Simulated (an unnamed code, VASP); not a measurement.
# Two plane-wave programs on RbTaS2

```
Rb Ta S
1.0
     4.83212    0.00000    0.00000
     0.00000    4.83212    0.00000
     0.00000    0.00000    4.46401
Rb Ta S
1 1 2
Direct
  0.50000 0.50000 0.50000
  0.00000 0.00000 0.00000
  0.50000 0.00000 0.00000
  0.00000 0.50000 0.00000
```

Alike in both runs: functional PBE; k mesh 4 × 4 × 4; occupations gaussian, width 0.1 eV; collinear spin.

The unnamed code relaxed the structure, and its values are those at the end. VASP's run is a single point on that final structure, the one shown.

```csv
,VASP,unnamed code
version,VASP 6.6.1,unnamed code
potentials or method,"VASP PAW PBE potentials, release 64 (Rb_sv, Ta_pv, S)","scalar-relativistic, plane waves, PAW"
plane-wave cutoff (eV),520,420
valence electrons in the cell,32,34
```

|  | VASP | unnamed code | unnamed code less VASP |
| --- | --- | --- | --- |
| gap on the k mesh at the Fermi level (eV) | none | none | - |
| pressure (GPa) | 0.0 | 0.0 | -0.05 |
| net moment per atom (μB) | 0.20 | 0.20 | +0.001 |
| size of the moment on the site where the two differ most (μB) | 0.51 | 0.37 | -0.142 |

Site moments also hang on the region over which each program counts them. A gap of «none» marks a metal or a gap that the smearing closes. VASP's potentials hold 32 valence electrons a cell and the unnamed code's 34, so a difference there can come from the potentials and not from the codes.

Spin-orbit coupling is off throughout.

Cost of the runs:

|  | unnamed code | VASP |
| --- | --- | --- |
| wall time | 60 s | not given |
| run on | 1 thread | 1 core |
| processor | AMD EPYC 7R43 (Zen 3) | Intel Xeon 6975P-C (Granite Rapids) |
| launch command | `dft run input.yaml --threads 1 --pin off --max-ram 2048MiB --backend cpu --events-out ev --progress --plain --runs-dir out` | `mpirun -np 1 vasp_std > vasp.out` |

Each time is that of a single run on a host shared with other jobs, which can slow it. The unnamed code's time covers its whole relaxation, of 6 steps. The unnamed code was a development build. These times show the scale of the cost.
